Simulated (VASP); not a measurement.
# ZrSe2 (P-3m1) in VASP: vibrations by perturbation theory with PBEsol

Aim: the vibrations by perturbation theory of ZrSe2 with PBEsol.

Everything below comes from runs of VASP 6.6.1. Logs are shortened: lines on timing, memory, paths and dates and some standing lists are left out, and cuts for length are marked.

### Step 1. The cell of the first run

Symmetry: P-3m1, No. 164, trigonal system. Conventional cell: a = 3.729 Å, b = 3.729 Å, c = 6.140 Å, α = 90.00°, β = 90.00°, γ = 120.00°. Within 3.5 Å of Zr (site symmetry -3m) lie 6 Se at 2.68 Å. Se (site symmetry 3m) has 3 Zr at 2.68 Å within 3.5 Å.

### Step 2. Vibrations by perturbation theory, PBEsol

File INCAR:

```
SYSTEM = ZrSe2
PREC = Accurate
ENCUT = 500
EDIFF = 1E-8
ISMEAR = 0
SIGMA = 0.02
LREAL = .False.
LASPH = .True.
NELM = 120
ALGO = Normal
ISIF = 2
LWAVE = .False.
LCHARG = .False.
GGA = PS
NBANDS = 19
IBRION = 8
NSW = 1
GGA_COMPAT = .False.
```

File KPOINTS:

```
Automatic mesh
0
Gamma
  12 12 6
  0 0 0
```

File POSCAR:

```
ZrSe2
1.0
    3.7292437373      0.0000000000      0.0000000000
   -1.8646218687      3.2296198134      0.0000000000
    0.0000000000      0.0000000000      6.1396060543
Zr Se
1 2
Direct
    0.0000000000      0.0000000000      0.0000000000
    0.3333333333      0.6666666667      0.2585631048
    0.6666666667      0.3333333333      0.7414368952
```

Potentials or basis: VASP PAW PBE potentials, release 64 (Zr_sv, Se).

On the command line:

```sh
> cat potpaw_PBE.64/Zr_sv/POTCAR potpaw_PBE.64/Se/POTCAR > POTCAR
> mpirun -np 1 vasp_std > vasp.out
```

OUTCAR:

```text
SYSTEM = ZrSe2
   PREC = Accurate
   ENCUT = 500
   EDIFF = 1E-8
   ISMEAR = 0
   LREAL = .False.
   LASPH = .True.
   NELM = 120
   ISIF = 2
   GGA = PS
   IBRION = 8
   NSW = 1

 ion  position               nearest neighbor table
   1  0.000  0.000  0.000-   2 2.68   3 2.68   3 2.68   2 2.68   3 2.68   2 2.68
   2  0.333  0.667  0.259-   1 2.68   1 2.68   1 2.68
   3  0.667  0.333  0.741-   1 2.68   1 2.68   1 2.68

  LATTYP: Found a hexagonal cell.
 ALAT       =     3.7292437373
 C/A-ratio  =     1.6463407830

  Lattice vectors:

 A1 = (   3.7292437373,   0.0000000000,   0.0000000000)
 A2 = (  -1.8646218687,   3.2296198134,   0.0000000000)
 A3 = (   0.0000000000,   0.0000000000,   6.1396060543)

Analysis of symmetry for initial positions (statically):
=====================================================================
 Subroutine PRICEL returns:
 Original cell was already a primitive cell.

 Routine SETGRP: Setting up the symmetry group for a
 hexagonal supercell.

 Subroutine GETGRP returns: Found 12 space group operations
 (whereof 12 operations were pure point group operations)
 out of a pool of 24 trial point group operations.

The static configuration has the point symmetry D_3d.

Analysis of symmetry for dynamics (positions and initial velocities):
=====================================================================
 Subroutine PRICEL returns:
 Original cell was already a primitive cell.

 Routine SETGRP: Setting up the symmetry group for a
 hexagonal supercell.

 Subroutine GETGRP returns: Found 12 space group operations
 (whereof 12 operations were pure point group operations)
 out of a pool of 24 trial point group operations.

The dynamic configuration has the point symmetry D_3d.

 Subroutine INISYM returns: Found 12 space group operations
 (whereof 12 operations are pure point group operations),
 and found     1 'primitive' translations

----------------------------------------------------------------------------------------

                                     Primitive cell

  volume of cell :      73.9457

  direct lattice vectors                    reciprocal lattice vectors
     3.729243737  0.000000000  0.000000000     0.268150883  0.154816984  0.000000000
    -1.864621869  3.229619813  0.000000000     0.000000000  0.309633969  0.000000000
     0.000000000  0.000000000  6.139606054     0.000000000  0.000000000  0.162876900

  length of vectors
     3.729243737  3.729243737  6.139606054     0.309633969  0.309633969  0.162876900

  position of ions in fractional coordinates (direct lattice)
     0.000000000  0.000000000  0.000000000
     0.333333333  0.666666667  0.258563105
     0.666666667  0.333333333  0.741436895

  ion indices of the primitive-cell ions
   primitive index   ion index
                 1           1
                 2           2
                 3           3

----------------------------------------------------------------------------------------

 KPOINTS: Automatic mesh

Automatic generation of k-mesh.
 Grid dimensions read from file:
 generate k-points for:   12   12    6

 Generating k-lattice:

  Cartesian coordinates                     Fractional coordinates (reciprocal lattice)
[... 90 lines left out ...]
   LRPA    =     F    only Hartree local field effects (RPA)
 non-spin polarized calculation
 Gauss-broadening in eV      SIGMA  =   0.02
  energy-cutoff  :      500.00
  volume of cell :       73.95
 maximum number of plane-waves:      1906
   NGX = 13   NGY = 13   NGZ = 23

--------------------------------------- Ionic step        1  -------------------------------------------

 number of electron      23.9999999 magnetization

 Free energy of the ion-electron system (eV)
  ---------------------------------------------------
  ext. energy  EPLUGINS =         0.00000000
  ---------------------------------------------------
  free energy    TOTEN  =       -20.81561869 eV

  energy without entropy =      -20.81561806  energy(sigma->0) =      -20.81561837

 E-fermi :   4.6908     XC(G=0):  -9.8685

 val. band max:        4.6486567455   @ k =   0.0000   0.0000   0.0000
 cond. band min:       4.7346905466   @ k =   0.5000   0.0000   0.5000
 fundamental gap:      0.0860338011
 Fermi energy:         4.6908106328

 k-point     1 :       0.0000    0.0000    0.0000
  band No.  band energies     occupation
      1     -44.6805      2.00000
      2     -22.7802      2.00000
      3     -22.6526      2.00000
      4     -22.6526      2.00000
      5      -8.7975      2.00000
      6      -7.4553      2.00000
[... 505 lines left out ...]
      6      -7.5401      2.00000
[... 11 lines left out ...]
     18      10.8550      0.00000
     19      11.4674      0.00000

 [... further k-points ...]

------------------------ aborting loop because EDIFF is reached ----------------------------------------

  FORCE on cell =-STRESS in cart. coord.  units (eV):
  Direction    XX          YY          ZZ          XY          YZ          ZX
  --------------------------------------------------------------------------------------
  -------------------------------------------------------------------------------------
  Total        0.0772569      0.0772569      0.0837270     -0.0000000      0.0000000     -0.0000000
  in kB        1.6739222      1.6739222      1.8141101     -0.0000000      0.0000000     -0.0000000
  external PRESSURE =       1.7206515 kB  Pullay stress =       0.0000000 kB

 VOLUME and BASIS-vectors are now :
 -----------------------------------------------------------------------------
  energy-cutoff  :      500.00
  volume of cell :       73.95
      direct lattice vectors                 reciprocal lattice vectors
     3.729243737  0.000000000  0.000000000     0.268150883  0.154816984  0.000000000
    -1.864621869  3.229619813  0.000000000     0.000000000  0.309633969  0.000000000
     0.000000000  0.000000000  6.139606054     0.000000000  0.000000000  0.162876900

 POSITION                                       TOTAL-FORCE (eV/Angst)
 -----------------------------------------------------------------------------------
      0.00000      0.00000      0.00000        -0.000000      0.000000      0.000000
     -0.00000      2.15308      1.58748         0.000000     -0.000000      0.028611
      1.86462      1.07654      4.55213        -0.000000      0.000000     -0.028611
 -----------------------------------------------------------------------------------
    total drift:                                0.000000     -0.000000      0.000000

  FREE ENERGIE OF THE ION-ELECTRON SYSTEM (eV)
  ---------------------------------------------------
  free  energy   TOTEN  =       -20.8156186858 eV

  energy  without entropy=      -20.8156180603  energy(sigma->0) =      -20.81561837

[... ionic steps 2 to 3 ...]

--------------------------------------- Ionic step        4  -------------------------------------------

------------------------ aborting loop because EDIFF is reached ----------------------------------------
[... 11 lines left out ...]
[... ionic steps 8 to 8 ...]

--------------------------------------- Ionic step        9  -------------------------------------------

 Free energy of the ion-electron system (eV)
  ---------------------------------------------------
  ---------------------------------------------------
  free energy    TOTEN  =        -0.10029332 eV

  energy without entropy =       -0.10029328

------------------------ aborting loop because EDIFF is reached ----------------------------------------

 INTERNAL STRAIN TENSOR  FOR ION    2  DIRECTION 3   (eV/Angst):
 -----------------------------------------------------------------------------
    -8.91444  0.00000  0.00000
     0.00000 -8.91444  0.00000
    -0.00000  0.00000-15.29785

 INTERNAL STRAIN TENSOR FOR ION    3 for displacements in x,y,z  (eV/Angst):
          X           Y           Z          XY          YZ          ZX
  --------------------------------------------------------------------------------
  x     0.00000    -0.00000     0.00000    -3.39630    -0.00000     8.77625
  y    -3.39630     3.39630     0.00000    -0.00000     9.53856    -0.00000
  z     8.91444     8.91444    15.29785    -0.00000     0.00000     0.00000

 SECOND DERIVATIVES (NOT SYMMETRIZED)
 ------------------------------------
               1X          1Y          1Z          2X          2Y          2Z          3X          3Y          3Z
  1X    -2.486990    0.000000    0.000000    1.243495   -0.000000    0.000000    1.243495   -0.000000    0.000000
  1Y     0.000000   -2.486990    0.000000   -0.000000    1.243495    0.000000   -0.000000    1.243495    0.000000
  1Z     0.000000    0.000000  -13.031844   -0.000000   -0.000000    6.515922   -0.000000   -0.000000    6.515922
  2X     1.239506   -0.000000    0.000000   -3.656551    0.000000   -0.000000    2.417045   -0.000000    0.000000
  2Y    -0.000000    1.239506    0.000000    0.000000   -3.656551   -0.000000   -0.000000    2.417045    0.000000
  2Z    -0.000000   -0.000000    6.516612    0.000000    0.000000   -8.514355   -0.000000   -0.000000    1.997743
  3X     1.239506   -0.000000    0.000000    2.417045   -0.000000    0.000000   -3.656551    0.000000   -0.000000
  3Y    -0.000000    1.239506    0.000000   -0.000000    2.417045    0.000000    0.000000   -3.656551   -0.000000
  3Z    -0.000000   -0.000000    6.516612   -0.000000   -0.000000    1.997743    0.000000    0.000000   -8.514355

 Eigenvectors and eigenvalues of the dynamical matrix
 ----------------------------------------------------

   1 f  =    7.421884 THz    46.633074 2PiTHz  247.567411 cm-1    30.694433 meV
             X         Y         Z           dx          dy          dz
      0.000000  0.000000  0.000000     0.000000    0.000000   -0.796132
     -0.000000  2.153080  1.587476     0.000000    0.000000    0.427887
      1.864622  1.076540  4.552130    -0.000000   -0.000000    0.427887
[... 43 lines left out ...]
   9 f/i=    0.002507 THz     0.015749 2PiTHz    0.083608 cm-1     0.010366 meV
             X         Y         Z           dx          dy          dz
      0.000000  0.000000  0.000000     0.563341   -0.219206    0.000000
     -0.000000  2.153080  1.587476     0.524950   -0.204268    0.000000
      1.864622  1.076540  4.552130     0.524950   -0.204268    0.000000

--------------------------------------------------------------------------------------------------------

 ELASTIC MODULI CONTR FROM IONIC RELAXATION (kBar)
 Direction    XX          YY          ZZ          XY          YZ          ZX
 --------------------------------------------------------------------------------
 XX        -409.8858   -245.2880   -562.1639      0.0000    231.1377     -0.0000
 YY        -245.2880   -409.8858   -562.1639      0.0000   -231.1377      0.0000
 ZZ        -562.1639   -562.1639   -964.7156      0.0000      0.0000      0.0000
 XY           0.0000      0.0000      0.0000    -82.2989      0.0000    212.6654
 YZ         231.1377   -231.1377      0.0000      0.0000   -649.1536      0.0000
 ZX          -0.0000      0.0000      0.0000    212.6654      0.0000   -549.5404
 --------------------------------------------------------------------------------
```

Run time: 31 min. Hardware: 1 thread of Oxide Virtual Turin-like, shared host; peak memory 1.4 GiB.

Results:

```
Highest phonon frequency at Γ, LO-TO splitting left out : 248 cm⁻¹
```

Phonon frequencies in cm⁻¹ (negative: imaginary):
```csv
q point,frequencies
"(0.000, 0.000, 0.000)",0 0 0 108 108 145 145 190 248
```

Caveat: the PAW data sets were made with another functional, which shifts forces and pressure a little; this functional lacks dispersion, which binds layers or chains, so the pressure and a relaxed spacing across them are unreliable.
